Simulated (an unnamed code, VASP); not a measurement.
**One calculation of ScIn3, two programs**

```
Sc In
1.0
     4.46000    0.04460    0.04460
     0.04460    4.46000    0.04460
     0.04460    0.04460    4.46000
Sc In
1 3
Direct
  0.00000 0.00000 0.00000
  0.00000 0.50000 0.50000
  0.50000 0.00000 0.50000
  0.50000 0.50000 0.00000
```

Change from the starting cell: equal xy, yz and zx shear strains of +2 %.

Alike in both runs: task single point; functional PBEsol; k mesh 8 × 8 × 8; occupations fermi-dirac, width 0.08 eV; no spin polarisation.

|  | VASP | unnamed code |
| --- | --- | --- |
| version | VASP 6.6.1 | unnamed code |
| potentials or method | VASP PAW PBE potentials, release 64 (Sc_sv, In_d), cutoff 520 eV | all-electron LAPW, scalar-relativistic |

```tsv
	VASP	unnamed code	unnamed code less VASP
pressure (GPa)	-0.2	-0.2	0.00
traceless stress, the component that is largest in VASP (GPa)	-0.59	-0.59	+0.001
```

VASP's potentials were made for PBE, not for PBEsol. The unnamed code ran all-electron here, and VASP with PAW potentials.

Run times:

- unnamed code: 71 s of wall time on 1 thread of an Arm Neoverse V2, started by `dft run input.yaml --threads 1 --pin off --max-ram 4096MiB --backend cpu --events-out ev --progress --plain --runs-dir out`.

Each time is that of a single run on a shared host, so it is rough. A time includes anything else that the run computed. The unnamed code was a development build. These times show the scale of the cost.
